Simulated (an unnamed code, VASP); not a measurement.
## Two plane-wave programs on KCl

POSCAR

```
KCl
1.0
    0.0000000000      3.1448483172      3.1448483172
    3.1448483172      0.0000000000      3.1448483172
    3.1448483172      3.1448483172      0.0000000000
K Cl
1 1
Direct
    0.0000000000      0.0000000000      0.0000000000
    0.5000000000      0.5000000000      0.5000000000
```

The input INCAR.step1:

```
SYSTEM = KCl
ALGO = Normal
EDIFF = 1E-5
ENCUT = 550
GGA = PE
GGA_COMPAT = .False.
ISMEAR = 0
LASPH = .True.
LCHARG = .False.
LREAL = .False.
LWAVE = .True.
NBANDS = 15
NELM = 120
PREC = Accurate
SIGMA = 0.01
```

File INCAR.step2:

```
SYSTEM = KCl
ALGO = Normal
EDIFF = 1E-6
ENCUT = 550
GGA_COMPAT = .False.
ISIF = 2
ISMEAR = 0
ISTART = 1
LASPH = .True.
LCHARG = .False.
LMIXTAU = .True.
LREAL = .False.
LWAVE = .False.
METAGGA = R2SCAN
NBANDS = 15
NELM = 120
PREC = Accurate
SIGMA = 0.01
```

Contents of KPOINTS:

```
k-points
0
Gamma
  4 4 4
  0 0 0
```

Input for the unnamed code:

```yaml
crystal:
  lattice:
    - [0.0, 3.1448483172, 3.1448483172]
    - [3.1448483172, 0.0, 3.1448483172]
    - [3.1448483172, 3.1448483172, 0.0]
  atoms:
    - { symbol: K, position: [0.0, 0.0, 0.0] }
    - { symbol: Cl, position: [0.5, 0.5, 0.5] }
kpoints:
  mp_grid: { grid: [4, 4, 4] }
hamiltonian:
  xc: r2scan
scf:
  occupations: { method: fixed }
output:
  optics:
    e_range: [2, 20]
    de: 0.1
    sigma: 0.15
    scissors: 0
    scheme: gaussian
    bands: scf
```

Alike in both runs: task single point; functional r2SCAN; k mesh 4 × 4 × 4; no spin polarisation.

|  | VASP | unnamed code |
| --- | --- | --- |
| version | VASP 6.6.1 | unnamed code |
| potentials or method | VASP PAW PBE potentials, release 64 (K_sv, Cl) | plane waves, PAW |
| plane-wave cutoff (eV) | 550 | 500 |
| occupations | gaussian, width 0.01 eV | fixed |
| valence electrons in the cell | 16 | 16 |

```csv
,VASP,unnamed code,unnamed code less VASP
gap on the k mesh at the Fermi level (eV),5.84,5.83,-0.004
```

VASP's potentials were made for PBE, not for r2SCAN.

The k mesh is coarse, so the values compare programs but aren't converged.

Cost of the runs:

- unnamed code: 2.3 s of wall time on 4 threads of an Intel Xeon 6975P-C (Granite Rapids), started by `dft run input.yaml --threads 4 --pin off --max-ram 3686MiB --backend cpu --events-out ev --progress --plain --runs-dir out`.

Each time is that of a single run on a shared host, so it is rough. A run may also have computed things that aren't shown. The unnamed code was a development build.
